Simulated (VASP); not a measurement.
The system is CaB3Sb3.

```xyz
7
Lattice="4.5692 0.0000 0.0000 0.0000 4.5692 0.0000 0.0000 0.0000 3.9333" Properties=species:S:1:pos:R:3 pbc="T T T"
Ca    0.0000    0.0000    1.9666
B     0.0000    2.2846    1.9666
B     2.2846    0.0000    1.9666
B     0.0000    0.0000    0.0000
Sb    0.0000    2.2846    0.0000
Sb    2.2846    0.0000    0.0000
Sb    2.2846    2.2846    1.9666
```

The cell was generated, and may not be a known phase.

```yaml
Program: VASP 6.6.1
Task: relaxation of cell and atoms
Functional: PBE
Potentials_or_basis: VASP PAW PBE potentials, release 64 (Ca_sv, B, Sb)
Cutoff: 500 eV
k_mesh: 4 × 4 × 4
Occupations: gaussian, width 0.1 eV
Spin: no spin polarisation
```

At the start: pressure 94.2 GPa; volume 11.73 Å³/atom.

Task: Where does the relaxation end?

Result: Over 8 steps the energy falls by 1558.6 meV/atom and the volume is 19.48 Å³/atom (+66.1 %); space group P4/mmm (No. 123, to 0.1 Å) before, Pm-3m (No. 221, to 0.1 Å).

Step by step:
| step | energy change (eV) | largest force (eV/Å) | pressure (GPa) | volume (Å³) |
| --- | --- | --- | --- | --- |
| 1 | 0.0000 | 0.0000 | 94.23 | 82.12 |
| 2 | -8.2142 | 0.0000 | -11.23 | 193.49 |
| 3 | -10.6687 | 0.0000 | 1.06 | 135.61 |
| 4 | -10.6896 | 0.0000 | -1.76 | 142.09 |
| 5 | -10.6960 | 0.0000 | -1.03 | 140.32 |
| 6 | -10.8928 | 0.0000 | -0.89 | 138.64 |
| 7 | -10.9072 | 0.0000 | -0.68 | 138.02 |
| 8 | -10.9105 | 0.0000 | 0.06 | 136.36 |

Final structure:
```
Ca B Sb
1.0
     5.14757    0.00000    0.00000
     0.00000    5.14757    0.00000
     0.00000    0.00000    5.14609
Ca B Sb
1 3 3
Direct
  0.00000 0.00000 0.50000
  0.00000 0.50000 0.50000
  0.50000 0.00000 0.50000
  0.00000 0.00000 0.00000
  0.00000 0.50000 0.00000
  0.50000 0.00000 0.00000
  0.50000 0.50000 0.50000
```

Caveat: the k points lie up to 0.31 Å⁻¹ apart in the final cell, too coarse for converged energies and pressures of a metal; the volume moved by over 15 % at a fixed basis, so the end points are rough.

The PBE cell relaxation behind this (7 atoms in its input) took 4.7 min of wall time on one MPI rank of Intel Xeon 8481C. Launch command: `mpirun -np 1 vasp_std > vasp.out`. The host was shared with other jobs.
